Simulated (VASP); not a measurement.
# AlCo (rocksalt type): single point with PBE

AlCo (rocksalt type):

```xyz
2
Lattice="0.0000 2.0634 2.0634 2.0634 0.0000 2.0634 2.0634 2.0634 0.0000" Properties=species:S:1:pos:R:3 pbc="T T T"
Co    0.0000    0.0000    0.0000
Al    2.0634    2.0634    2.0634
```

* Program: VASP 6.6.1
* Task: single point
* Functional: PBE
* Potentials or basis: VASP PAW PBE potentials, release 64 (Co, Al)
* Cutoff: 520 eV
* k mesh: 15 × 15 × 15
* Occupations: fermi-dirac, width 0.05 eV
* Spin: no spin polarisation
* Dipole correction: no
* Further INCAR settings: ALGO = Normal; EDIFF = 1e-07; NBANDS = 13

```json
{
  "Pressure": "135.0 GPa",
  "Band gap on the k mesh": "zero (bands 6 and 7 overlap by 0.15 eV)"
}
```

Levels at points of the mesh, in eV from the Fermi level:
```csv
k point,band 3,band 4,band 5,band 6,band 7,band 8,band 9,band 10
"(0.00, 0.00, 0.00)",-3.19,-3.19,-2.72,-2.72,10.97,10.97,10.97,12.43
```

It took 46 s on 1 thread of Intel Xeon 8259CL (shared host), peak memory 0.16 GiB.

Caveat: the cell stands under pressure; the run has no spin polarisation. Spin polarisation is off, so any magnetic state and its effect on volume and gap are missing.
